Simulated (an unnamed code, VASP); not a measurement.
# One calculation of I, two programs

Contents of POSCAR:

```
I
1.0
    3.6310912250     -2.4108780500      0.0000000000
    3.6310912250      2.4108780500      0.0000000000
    0.0000000000      0.0000000000      9.9588762000
I
4
Direct
    0.8850419073      0.1149580927      0.1359278364
    0.6149580927      0.3850419073      0.6359278364
    0.1149580927      0.8850419073      0.8640721636
    0.3850419073      0.6149580927      0.3640721636
```

Contents of INCAR.step1:

```
ALGO = Normal
EDIFF = 1E-4
ENCUT = 520
GGA = PE
ISMEAR = 0
LASPH = T
LCHARG = F
LREAL = F
LWAVE = T
NBANDS = 22
NELM = 80
PREC = Accurate
SIGMA = 0.02
```

Contents of INCAR.step2:

```
ALGO = Normal
EDIFF = 1E-6
ENCUT = 520
ISIF = 2
ISMEAR = 0
ISTART = 1
LASPH = T
LCHARG = T
LELF = T
LMIXTAU = T
LREAL = F
LVHAR = T
LWAVE = F
METAGGA = R2SCAN
NBANDS = 22
NELM = 80
PREC = Accurate
SIGMA = 0.02
```

Contents of KPOINTS:

```
k-points
0
Gamma
  8 8 4
```

Input for the unnamed code:

```yaml
crystal:
  lattice:
    - [3.631091225, -2.41087805, 0.0]
    - [3.631091225, 2.41087805, 0.0]
    - [0.0, 0.0, 9.9588762]
  atoms:
    - { symbol: I, position: [0.8850419073, 0.1149580927, 0.1359278364] }
    - { symbol: I, position: [0.6149580927, 0.3850419073, 0.6359278364] }
    - { symbol: I, position: [0.1149580927, 0.8850419073, 0.8640721636] }
    - { symbol: I, position: [0.3850419073, 0.6149580927, 0.3640721636] }
basis:
  ecutwfc: 500
kpoints:
  mp_grid: { grid: [8, 8, 4] }
hamiltonian:
  xc: r2scan
scf:
  occupations: { method: gaussian, width: 0.02 }
output:
  forces: true
  stress: true
  eigenvalues: true
```

Alike in both runs: task single point; functional r2SCAN; k mesh 8 × 8 × 4; occupations gaussian, width 0.02 eV; no spin polarisation.

|  | VASP | unnamed code |
| --- | --- | --- |
| version | VASP 6.6.1 | unnamed code |
| potentials or method | VASP PAW PBE potentials, release 64 (I) | scalar-relativistic, plane waves, PAW |
| plane-wave cutoff (eV) | 520 | 500 |
| valence electrons in the cell | 28 | 68 |

```csv
,VASP,unnamed code,unnamed code less VASP
gap on the k mesh at the Fermi level (eV),0.41,0.42,+0.008
least direct gap on the mesh (eV),0.52,0.53,+0.008
pressure (GPa),-0.3,-0.3,+0.04
"traceless stress, the component that is largest in VASP (GPa)",-1.27,-1.26,+0.016
rms of the force components (eV/Å),0.594,0.596,+0.0023
```

VASP's potentials were made for PBE, not for r2SCAN. Atom by atom the forces differ by 0.002 eV/Å (rms over components). VASP's potentials hold 28 valence electrons a cell and the unnamed code's 68, so a difference there can come from the potentials and not from the codes.

Neither program's run includes spin-orbit coupling.

How long it took:

- unnamed code: 67 s of wall time on 1 thread (processor not recorded), started by `dft run input.yaml --threads 1 --pin off --max-ram 1331MiB --backend cpu --events-out ev --progress --plain --runs-dir out`.

Each time is that of a single run on a host shared with other jobs, which can slow it. A run may also have computed things that aren't shown. The unnamed code was a development build. These times show the scale of the cost.
